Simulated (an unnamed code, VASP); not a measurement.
## One calculation of BaCaBr4, two programs

Contents of INCAR:

```
PREC     = Accurate       # precision mode
ENCUT    = 600            # plane-wave cutoff, eV
EDIFF    = 1E-6           # SCF threshold, eV
ISMEAR   = 0              # smearing method
SIGMA    = 0.1            # smearing width, eV
LREAL    = F              # projectors in reciprocal space
LASPH    = T              # aspherical terms in the spheres
NELM     = 80             # most SCF steps
ALGO     = Normal         # electronic algorithm
ISIF     = 3              # what is computed and relaxed
LWAVE    = F              # write WAVECAR
LCHARG   = F              # write CHGCAR
GGA      = PE             # functional
IBRION   = 2              # ionic algorithm
NSW      = 90             # ionic steps
EDIFFG   = -0.04          # ionic threshold
```

KPOINTS

```
Automatic mesh
0
Gamma
  4 4 4
```

File POSCAR:

```
BaCaBr4
1.0
    6.5138363800      0.0000000000      0.0000000000
    0.0000000000      6.5138363800      0.0000000000
    0.0000000000      0.0000000000      4.9663996900
Ba Ca Br
1 1 4
Direct
    0.5000000000      0.5000000000      0.0000000000
    0.0000000000      0.0000000000      0.5000000000
    0.6813544100      0.0000000000      0.5000000000
    0.3186455900      0.0000000000      0.5000000000
    0.0000000000      0.6813544100      0.5000000000
    0.0000000000      0.3186455900      0.5000000000
```

Input for the unnamed code:

```yaml
crystal:
  lattice:
    - [6.51383638, 0.0, 0.0]
    - [0.0, 6.51383638, 0.0]
    - [0.0, 0.0, 4.96639969]
  atoms:
    - { symbol: Ba, position: [0.5, 0.5, 0.0] }
    - { symbol: Ca, position: [0.0, 0.0, 0.5] }
    - { symbol: Br, position: [0.68135441, 0.0, 0.5] }
    - { symbol: Br, position: [0.31864559, 0.0, 0.5] }
    - { symbol: Br, position: [0.0, 0.68135441, 0.5] }
    - { symbol: Br, position: [0.0, 0.31864559, 0.5] }
basis:
  ecutwfc: 420
kpoints:
  mp_grid: { grid: [4, 4, 4] }
hamiltonian:
  xc: pbe
scf:
  occupations: { method: gaussian, width: 0.1 }
  lower_state_search: "off"
output:
  forces: true
  stress: true
  eigenvalues: true
relax:
  adjacent_minimum: "off"
  f_tol: 0.04
  max_steps: 70
  cell: { stress_tol: 0.4 }
```

Alike in both runs: task relaxation of cell and atoms; functional PBE; k mesh 4 × 4 × 4; occupations gaussian, width 0.1 eV; no spin polarisation.

|  | VASP | unnamed code |
| --- | --- | --- |
| version | VASP 6.6.1 | unnamed code |
| potentials or method | VASP PAW PBE potentials, release 64 (Ba_sv, Ca_sv, Br), cutoff 600 eV | scalar-relativistic, plane waves, PAW |
| valence electrons in the cell | 48 | 48 |

VASP gave:

```
gap on the k mesh at the Fermi level, each at its own relaxed structure (eV)  : none
relaxed volume (Å³/atom)                                                      : 54.51
relaxed length of the cell vector where the two differ most in proportion (Å) : 4.536
```

Task: Estimate the unnamed code's values.

Result: gap on the k mesh at the Fermi level, each at its own relaxed structure (eV): none; relaxed volume (Å³/atom): 53.81; relaxed length of the cell vector where the two differ most in proportion (Å): 4.499.

A gap of «none» marks a metal or a gap that the smearing closes.

Spin-orbit coupling is off throughout. Noted on VASP's run: the volume moved by over 15 %.

Time and hardware:

|  | unnamed code | VASP |
| --- | --- | --- |
| wall time | 79 s | not given |
| run on | 1 thread | 1 core |
| processor | Intel Xeon Platinum 8488C (Sapphire Rapids) | AMD EPYC 7R13 (Zen 3) |
| launch command | `dft run input.yaml --threads 1 --pin off --max-ram 2560MiB --backend cpu --events-out ev --progress --plain --runs-dir out` | `mpirun -np 1 vasp_std > vasp.out` |

Each time is that of a single run on a shared host, so it is rough. The unnamed code's time covers its whole relaxation, of 12 steps. The unnamed code was a development build. These times show the scale of the cost.
